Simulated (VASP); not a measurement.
# GaBSb2 (Pmn2_1) in VASP: relaxation of cell and atoms with PBE

Aim: the relaxation of cell and atoms of GaBSb2 with PBE.

All numbers are computed with VASP 6.6.1; they aren't measurements. Logs are shortened: lines on timing, memory, paths and dates and some standing lists are left out, and cuts for length are marked.

### Step 1. The cell of the first run

The structure is orthorhombic, space group Pmn2_1 (No. 31). The conventional cell has a = 3.933 Å, b = 7.867 Å, c = 5.563 Å, α = 90.00°, β = 90.00°, γ = 90.00°. B (site symmetry m) has 4 Sb at 2.41 Å within 3.2 Å. Within 3.2 Å of Sb (site symmetry m) lie 3 B at 2.41 Å and 1 Ga at 2.41 Å. Within 3.2 Å of Sb (site symmetry m) lie 1 B at 2.41 Å and 3 Ga at 2.41 Å. Ga (site symmetry m) has 4 Sb at 2.41 Å within 3.2 Å.

### Step 2. Relaxation of cell and atoms, PBE

The input, INCAR:

```
  ALGO = Normal
  EDIFF = 1E-7
  EDIFFG = -0.005
  ENCUT = 500
  GGA = PE
  GGA_COMPAT = False
  IBRION = 2
  ISIF = 3
  ISMEAR = -1
  LASPH = True
  LCHARG = False
  LREAL = False
  LWAVE = False
  NELM = 120
  NELMIN = 4
  NSW = 80
  PREC = Accurate
  SIGMA = 0.02
```

The input, KPOINTS:

```
k-points
0
Gamma
  6 4 4
```

The input, POSCAR:

```
GaBSb2
1.0
    3.9334722786      0.0000000000      0.0000000000
    0.0000000000      7.8669445572      0.0000000000
    0.0000000000      0.0000000000      5.5627698436
B Sb Ga
2 4 2
Direct
    0.0000000000      0.6250000000      0.0000000000
    0.5000000000      0.3750000000      0.5000000000
    0.5000000000      0.6250000000      0.7500000000
    0.0000000000      0.3750000000      0.2500000000
    0.5000000000      0.1250000000      0.7500000000
    0.0000000000      0.8750000000      0.2500000000
    0.0000000000      0.1250000000      0.0000000000
    0.5000000000      0.8750000000      0.5000000000
```

Potentials or basis: VASP PAW PBE potentials, release 64 (B, Sb, Ga_d).

Started as:

```sh
$ cat potpaw_PBE.64/B/POTCAR potpaw_PBE.64/Sb/POTCAR potpaw_PBE.64/Ga_d/POTCAR > POTCAR
$ mpirun -np 1 vasp_std > vasp.out
```

OUTCAR:

```text
EDIFF = 1E-7
   EDIFFG = -0.005
   ENCUT = 500
   GGA = PE
   IBRION = 2
   ISIF = 3
   ISMEAR = -1
   LASPH = True
   LREAL = False
   NELM = 120
   NELMIN = 4
   NSW = 80
   PREC = Accurate

 ion  position               nearest neighbor table
   1  0.000  0.625  0.000-   3 2.41   4 2.41   6 2.41   3 2.41
   2  0.500  0.375  0.500-   3 2.41   4 2.41   5 2.41   4 2.41
   3  0.500  0.625  0.750-   1 2.41   2 2.41   8 2.41   1 2.41
   4  0.000  0.375  0.250-   1 2.41   2 2.41   7 2.41   2 2.41
   5  0.500  0.125  0.750-   2 2.41   7 2.41   8 2.41   7 2.41
   6  0.000  0.875  0.250-   1 2.41   7 2.41   8 2.41   8 2.41
   7  0.000  0.125  0.000-   4 2.41   5 2.41   6 2.41   5 2.41
   8  0.500  0.875  0.500-   3 2.41   5 2.41   6 2.41   6 2.41

  LATTYP: Found a simple orthorhombic cell.
 ALAT       =     3.9334722786
 B/A-ratio  =     1.4142135624
 C/A-ratio  =     2.0000000000

  Lattice vectors:

 A1 = (  -3.9334722786,   0.0000000000,   0.0000000000)
 A2 = (   0.0000000000,   0.0000000000,   5.5627698436)
 A3 = (   0.0000000000,   7.8669445572,   0.0000000000)

Analysis of symmetry for initial positions (statically):
=====================================================================
 Subroutine PRICEL returns:
 Original cell was already a primitive cell.

 Routine SETGRP: Setting up the symmetry group for a
 simple orthorhombic supercell.

 Subroutine GETGRP returns: Found  4 space group operations
 (whereof  2 operations were pure point group operations)
 out of a pool of  8 trial point group operations.

The static configuration has the point symmetry C_1h.
 The point group associated with its full space group is C_2v.

Analysis of symmetry for dynamics (positions and initial velocities):
=====================================================================
 Subroutine PRICEL returns:
 Original cell was already a primitive cell.

 Routine SETGRP: Setting up the symmetry group for a
 simple orthorhombic supercell.

 Subroutine GETGRP returns: Found  4 space group operations
 (whereof  2 operations were pure point group operations)
 out of a pool of  8 trial point group operations.

The dynamic configuration has the point symmetry C_1h.
 The point group associated with its full space group is C_2v.

 Subroutine INISYM returns: Found  4 space group operations
 (whereof  2 operations are pure point group operations),
 and found     1 'primitive' translations

----------------------------------------------------------------------------------------

                                     Primitive cell

  volume of cell :     172.1366

[... 121 lines left out ...]
  volume/ion in A,a.u.               =      21.52       145.20
  Fermi-wavevector in a.u.,A,eV,Ry     =   1.098462  2.075791 16.417031  1.206618
  Thomas-Fermi vector in A             =   2.234839
   LORBIT       =      0    0 simple, 1 ext, 2 COOP (PROOUT), +10 PAW based schemes
   GGA     = PE    functional components
   LHFCALC =     F    Hartree Fock is set to
   AEXX    =    0.0000 exact exchange contribution
   IVDW    =     0    specifies the selected vdW correction
   LEPSILON=     F    determine dielectric tensor
   LRPA    =     F    only Hartree local field effects (RPA)
 conjugate gradient relaxation of ions
 non-spin polarized calculation
  energy-cutoff  :      500.00
  volume of cell :      172.14
 maximum number of plane-waves:      4406
 NGX is ok and might be reduce to    30
   NGX = 15   NGY = 29   NGZ = 21

--------------------------------------- Ionic step        1  -------------------------------------------

 number of electron      51.9999987 magnetization

 Free energy of the ion-electron system (eV)
  ---------------------------------------------------
  ext. energy  EPLUGINS =         0.00000000
  ---------------------------------------------------
  free energy    TOTEN  =       -31.84991901 eV

  energy without entropy =      -31.84991895  energy(sigma->0) =      -31.84991898

------------------------ aborting loop because EDIFF is reached ----------------------------------------

  FORCE on cell =-STRESS in cart. coord.  units (eV):
  Direction    XX          YY          ZZ          XY          YZ          ZX
  --------------------------------------------------------------------------------------
  -------------------------------------------------------------------------------------
  Total       11.9361167     11.7006577     11.5614794      0.0000000      0.0000000      0.0000000
  in kB      111.0964963    108.9049407    107.6095255      0.0000000      0.0000000      0.0000000
  external PRESSURE =     109.2036542 kB  Pullay stress =       0.0000000 kB
[... 29 lines left out ...]
--------------------------------------- Ionic step        2  -------------------------------------------

 number of electron      51.9999946 magnetization

 E-fermi :   4.7675     XC(G=0):  -8.9933

 val. band max:        4.7246406438   @ k =   0.0000   0.2500   0.0000
 cond. band min:       4.7824477336   @ k =   0.0000   0.0000   0.0000
 fundamental gap:      0.0578070897
 Fermi energy:         4.7674946344

 k-point     1 :       0.0000    0.0000    0.0000
  band No.  band energies     occupation
      1     -10.3143      2.00000
      2     -10.2834      2.00000
      3     -10.2827      2.00000
      4     -10.2708      2.00000
      5     -10.2683      2.00000
      6     -10.2633      2.00000
[... 884 lines left out ...]
  FREE ENERGIE OF THE ION-ELECTRON SYSTEM (eV)
  ---------------------------------------------------
  free  energy   TOTEN  =       -33.4371444105 eV

  energy  without entropy=      -33.4371316468  energy(sigma->0) =      -33.43713803

[... ionic steps 4 to 21 ...]

--------------------------------------- Ionic step       22  -------------------------------------------

 number of electron      52.0000005 magnetization

------------------------ aborting loop because EDIFF is reached ----------------------------------------
[... 79 lines left out ...]
--------------------------------------- Ionic step       24  -------------------------------------------

 number of electron      52.0000005 magnetization

 Free energy of the ion-electron system (eV)
  ---------------------------------------------------
  ext. energy  EPLUGINS =         0.00000000
  ---------------------------------------------------
  free energy    TOTEN  =       -34.08091198 eV

  energy without entropy =      -34.08027910  energy(sigma->0) =      -34.08059554

 E-fermi :   6.2972     XC(G=0):  -9.4923

 val. band max:        6.2592390503   @ k =   0.0000   0.0000   0.0000
 cond. band min:       6.3411256294   @ k =   0.0000   0.0000   0.5000
 fundamental gap:      0.0818865791
 Fermi energy:         6.2972365885

 k-point     1 :       0.0000    0.0000    0.0000
  band No.  band energies     occupation
      1      -9.1935      2.00000
      2      -9.1607      2.00000
      3      -9.1514      2.00000
      4      -9.1489      2.00000
      5      -9.1374      2.00000
      6      -9.1354      2.00000
[... 842 lines left out ...]
  FREE ENERGIE OF THE ION-ELECTRON SYSTEM (eV)
  ---------------------------------------------------
  free  energy   TOTEN  =       -34.0809119752 eV

  energy  without entropy=      -34.0802790951  energy(sigma->0) =      -34.08059554

 reached required accuracy - stopping structural energy minimisation
```

CONTCAR:

```text
GaBSb2
   1.00000000000000
     4.0266368831191448    0.0000000000000000    0.0000000000000000
     0.0000000000000000    8.1812523984660643    0.0000000000000000
     0.0000000000000000    0.0000000000000000    5.7238377009837915
  B               Sb              Ga
     2     4     2
Direct
     0.0000000000000000    0.6055323099198439    0.0052553118851001
     0.5000000000000000    0.3944676900801560    0.5052553118850999
     0.5000000000000000    0.6010688447107169    0.7818750200291459
     0.0000000000000000    0.3989311552892832    0.2818750200291462
     0.5000000000000000    0.1527775097766604    0.7117714017700533
     0.0000000000000000    0.8472224902233396    0.2117714017700532
     0.0000000000000000    0.1375596399606413    0.0010982663157008
     0.5000000000000000    0.8624403600393589    0.5010982663157009

  0.00000000E+00  0.00000000E+00  0.00000000E+00
  0.00000000E+00  0.00000000E+00  0.00000000E+00
  0.00000000E+00  0.00000000E+00  0.00000000E+00
  0.00000000E+00  0.00000000E+00  0.00000000E+00
  0.00000000E+00  0.00000000E+00  0.00000000E+00
  0.00000000E+00  0.00000000E+00  0.00000000E+00
  0.00000000E+00  0.00000000E+00  0.00000000E+00
  0.00000000E+00  0.00000000E+00  0.00000000E+00
```

Wall time 39 min (1 thread of Intel Xeon Platinum 8259CL at 2.50GHz (Skylake/Cascade Lake), shared host); peak memory 0.38 GiB.

What came out:

* Free energy: -34.0809 eV
* Relaxed volume: 23.57 Å³/atom
* Relaxed cell: a = 4.027 Å, b = 8.181 Å, c = 5.724 Å, α = 90.00°, β = 90.00°, γ = 90.00°
* Space group after relaxing (to 0.1 Å): Pmn2_1 (No. 31)
* Energy gained by relaxing: 278.9 meV/atom
* Ionic steps: 24
* Pressure after relaxing: 0.0 GPa
* Largest force after relaxing: 0.005 eV/Å
* Band gap on the k mesh: 0.08 eV (least direct gap 0.20 eV)

Forces in eV/Å, atoms in the order of the input:
```
B    0.000 -0.002  0.001
B    0.000  0.002  0.001
Sb   0.000 -0.002 -0.001
Sb   0.000  0.002 -0.001
Sb   0.000 -0.005  0.000
Sb   0.000  0.005  0.000
Ga   0.000  0.002  0.000
Ga   0.000 -0.002  0.000
```

The path:
| step | energy change (eV) | largest force (eV/Å) | pressure (GPa) | volume (Å³) |
| --- | --- | --- | --- | --- |
| 1 | 0.0000 | 3.3336 | 10.92 | 172.14 |
| 2 | -1.4684 | 0.9817 | -5.16 | 211.32 |
| 3 | -1.5872 | 1.3856 | -2.89 | 201.28 |
| 4 | -1.9682 | 0.6499 | -1.26 | 194.01 |
| 5 | -2.0714 | 1.0493 | 0.68 | 188.01 |
| 6 | -2.1891 | 0.4555 | 0.39 | 187.82 |
| 7 | -2.1984 | 0.3285 | 0.35 | 187.73 |
| 8 | -2.2214 | 0.1840 | -0.31 | 189.36 |
| 9 | -2.2224 | 0.1412 | -0.21 | 189.08 |
| 10 | -2.2269 | 0.0945 | 0.05 | 188.31 |
| 11 | -2.2275 | 0.0861 | 0.18 | 187.92 |
| 12 | -2.2295 | 0.0580 | -0.02 | 188.54 |
| 13 | -2.2297 | 0.0670 | -0.14 | 188.90 |
| 14 | -2.2307 | 0.0254 | -0.03 | 188.68 |
| 15 | -2.2307 | 0.0245 | -0.04 | 188.69 |
| 16 | -2.2309 | 0.0144 | 0.04 | 188.47 |
| 17 | -2.2309 | 0.0144 | 0.03 | 188.48 |
| 18 | -2.2309 | 0.0112 | 0.00 | 188.59 |
| 19 | -2.2309 | 0.0121 | -0.01 | 188.61 |
| 20 | -2.2310 | 0.0090 | 0.01 | 188.58 |
| 21 | -2.2310 | 0.0076 | 0.01 | 188.56 |
| 22 | -2.2310 | 0.0134 | 0.03 | 188.52 |
| 23 | -2.2310 | 0.0098 | 0.01 | 188.54 |
| 24 | -2.2310 | 0.0048 | 0.00 | 188.56 |

Final structure:
```yaml
crystal:
  lattice:
    - [4.02664, 0.00000, 0.00000]
    - [0.00000, 8.18125, 0.00000]
    - [0.00000, 0.00000, 5.72384]
  atoms:
    - { symbol: B, position: [0.00000, 0.60553, 0.00526] }
    - { symbol: B, position: [0.50000, 0.39447, 0.50526] }
    - { symbol: Sb, position: [0.50000, 0.60107, 0.78188] }
    - { symbol: Sb, position: [0.00000, 0.39893, 0.28187] }
    - { symbol: Sb, position: [0.50000, 0.15278, 0.71177] }
    - { symbol: Sb, position: [0.00000, 0.84722, 0.21177] }
    - { symbol: Ga, position: [0.00000, 0.13756, 0.00110] }
    - { symbol: Ga, position: [0.50000, 0.86244, 0.50110] }
```

Caveat: semilocal functionals underestimate gaps, and a narrow one can read as zero; spin-orbit coupling is left out, which moves the levels of the heavy elements.
